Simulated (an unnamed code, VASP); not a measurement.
**GaSb in VASP and in the unnamed code**

INCAR

```
ALGO     = Normal         # electronic algorithm
EDIFF    = 1E-7           # SCF threshold, eV
ENCUT    = 520            # plane-wave cutoff, eV
GGA      = PS             # functional
ISIF     = 2              # what is computed and relaxed
ISMEAR   = 0              # smearing method
LASPH    = T              # aspherical terms in the spheres
LCHARG   = F              # write CHGCAR
LREAL    = F              # projectors in reciprocal space
LWAVE    = F              # write WAVECAR
NBANDS   = 16             # bands
NELM     = 100            # most SCF steps
PREC     = Accurate       # precision mode
SIGMA    = 0.15           # smearing width, eV
```

KPOINTS

```
k-points
0
Gamma
  18 18 18
```

File POSCAR:

```
GaSb
1.0
    0.0000000000      3.0556140972      3.1320044496
    3.0556140972      0.0000000000      3.1320044496
    3.0556140972      3.0556140972      0.0000000000
Ga Sb
1 1
Direct
    0.0000000000      0.0000000000      0.0000000000
    0.7500000000      0.7500000000      0.7500000000
```

Input for the unnamed code:

```yaml
crystal:
  lattice:
    - [0.0, 3.0556140972, 3.1320044496]
    - [3.0556140972, 0.0, 3.1320044496]
    - [3.0556140972, 3.0556140972, 0.0]
  atoms:
    - { symbol: Ga, position: [0.0, 0.0, 0.0] }
    - { symbol: Sb, position: [0.75, 0.75, 0.75] }
basis:
  ecutwfc: 420
kpoints:
  mp_grid: { grid: [18, 18, 18] }
hamiltonian:
  xc: pbesol
scf:
  occupations: { method: gaussian, width: 0.15 }
output:
  forces: true
  stress: true
  eigenvalues: true
```

Change from the starting cell: strain +0.000 along x and y, +0.025 along z, atoms carried along.

Alike in both runs: task single point; functional PBEsol; k mesh 18 × 18 × 18; occupations gaussian, width 0.15 eV; no spin polarisation.

|  | VASP | unnamed code |
| --- | --- | --- |
| version | VASP 6.6.1 | unnamed code |
| potentials or method | VASP PAW PBE potentials, release 64 (Ga_d, Sb) | scalar-relativistic, plane waves, PAW |
| plane-wave cutoff (eV) | 520 | 420 |
| valence electrons in the cell | 18 | 28 |

|  | VASP | unnamed code | unnamed code less VASP |
| --- | --- | --- | --- |
| gap on the k mesh at the Fermi level (eV) | none | none | - |
| pressure (GPa) | -1.1 | -1.2 | -0.08 |
| traceless stress, the component that is largest in VASP (GPa) | -0.75 | -0.75 | -0.001 |

VASP's potentials were made for PBE, not for PBEsol. A gap of «none» marks a metal or a gap that the smearing closes. VASP's potentials hold 18 valence electrons a cell and the unnamed code's 28, so a difference there can come from the potentials and not from the codes.

Neither program's run includes spin-orbit coupling.

Run times:

- unnamed code: 9.7 s of wall time on 2 threads of an Intel Xeon 6975P-C (Granite Rapids), started by `dft run input.yaml --threads 2 --pin off --max-ram 5120MiB --backend cpu --events-out ev --progress --plain --runs-dir out`.

Each time is that of a single run on a host shared with other jobs, which can slow it. A run may also have computed things that aren't shown. The unnamed code was a development build. These times show the scale of the cost.
